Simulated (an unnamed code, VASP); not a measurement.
**Two plane-wave programs on OsC2**

Contents of INCAR:

```
ALGO = Normal
EDIFF = 1E-6
EDIFFG = -0.04
ENCUT = 600
GGA = PE
IBRION = 2
ISIF = 3
ISMEAR = 0
LASPH = T
LCHARG = F
LREAL = F
LWAVE = F
NELM = 80
NSW = 90
PREC = Accurate
SIGMA = 0.1
```

The input KPOINTS:

```
k-points
0
Gamma
  6 6 2
```

File POSCAR:

```
OsC2
1.0
    2.5129339397      0.0000000000      0.0000000000
   -1.2564669698      2.1762646298      0.0000000000
    0.0000000000      0.0000000000      9.7742825479
Os C
2 4
Direct
    0.3333333333      0.6666666667      0.2500000000
    0.6666666667      0.3333333333      0.7500000000
    0.3333333333      0.6666666667      0.6275000000
    0.6666666667      0.3333333333      0.1275000000
    0.3333333333      0.6666666667      0.8725000000
    0.6666666667      0.3333333333      0.3725000000
```

Input for the unnamed code:

```yaml
crystal:
  lattice:
    - [2.5129339397, 0.0, 0.0]
    - [-1.2564669698, 2.1762646298, 0.0]
    - [0.0, 0.0, 9.7742825479]
  atoms:
    - { symbol: Os, position: [0.3333333333, 0.6666666667, 0.25] }
    - { symbol: Os, position: [0.6666666667, 0.3333333333, 0.75] }
    - { symbol: C, position: [0.3333333333, 0.6666666667, 0.6275] }
    - { symbol: C, position: [0.6666666667, 0.3333333333, 0.1275] }
    - { symbol: C, position: [0.3333333333, 0.6666666667, 0.8725] }
    - { symbol: C, position: [0.6666666667, 0.3333333333, 0.3725] }
basis:
  ecutwfc: 420
kpoints:
  mp_grid: { grid: [6, 6, 2] }
hamiltonian:
  xc: pbe
scf:
  occupations: { method: gaussian, width: 0.1 }
  lower_state_search: "off"
output:
  forces: true
  stress: true
  eigenvalues: true
relax:
  adjacent_minimum: "off"
  f_tol: 0.04
  max_steps: 70
  cell: { stress_tol: 0.4 }
```

Alike in both runs: task relaxation of cell and atoms; functional PBE; k mesh 6 × 6 × 2; occupations gaussian, width 0.1 eV; no spin polarisation.

|  | VASP | unnamed code |
| --- | --- | --- |
| version | VASP 6.6.1 | unnamed code |
| potentials or method | VASP PAW PBE potentials, release 64 (Os, C), cutoff 600 eV | scalar-relativistic, plane waves, PAW |
| valence electrons in the cell | 32 | 48 |

|  | VASP | unnamed code | unnamed code less VASP |
| --- | --- | --- | --- |
| gap on the k mesh at the Fermi level, each at its own relaxed structure (eV) | none | none | - |
| relaxed volume (Å³/atom) | 14.69 | 15.18 | +0.483 |
| relaxed cell length with the largest relative difference (Å) | 9.969 | 10.297 | +0.3278 |

A gap of «none» marks a metal or a gap that the smearing closes. VASP's potentials hold 32 valence electrons a cell and the unnamed code's 48, so a difference there can come from the potentials and not from the codes.

The k mesh is coarse, so the values compare programs but aren't converged. Spin-orbit coupling is off throughout. Noted on VASP's run: the volume moved by over 15 %.

Time and hardware:

- unnamed code: 30 s of wall time on 1 thread of an Arm Neoverse V2, started by `dft run input.yaml --threads 1 --pin off --max-ram 2560MiB --backend cpu --events-out ev --progress --plain --runs-dir out`.

Each run was timed once on a host shared with other jobs, which can slow it. The unnamed code's time covers its whole relaxation, of 20 steps. The unnamed code was a development build. These times show the scale of the cost.
